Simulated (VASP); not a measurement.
Te2Pt, 3 atoms in the cell. The cell holds a slab with vacuum, 3 atoms: a = 3.973 Å, b = 3.973 Å, c = 26.580 Å, α = 90.00°, β = 90.00°, γ = 120.00°. 

```yaml
Program: VASP 6.6.1
Task: single point
Functional: PBE
Potentials_or_basis: VASP PAW PBE potentials, release 64 (Te, Pt)
Cutoff: 400 eV
k_mesh: 12 × 12 × 1
Occupations: gaussian, width 0.04 eV
Spin: no spin polarisation
Dipole_correction: yes
Further_INCAR_settings: ALGO = Normal; EDIFF = 1e-06; NBANDS = 18; NELMDL = -8
```

Potentials or basis: VASP PAW PBE potentials, release 64 (Te, Pt).

Launch:

```console
$ cat potpaw_PBE.64/Te/POTCAR potpaw_PBE.64/Pt/POTCAR > POTCAR
$ mpirun -np 1 vasp_std > vasp.out
```

Hardware: 1 thread of Intel Xeon 8481C (shared host).

**Question.** Estimate the wall time of this run.

**Answer.** Run time: 3.1 min on 1 thread of Intel Xeon 8481C, with other jobs on the host, peak memory 0.4 GiB. Counts: scf iterations 26, k points 19.
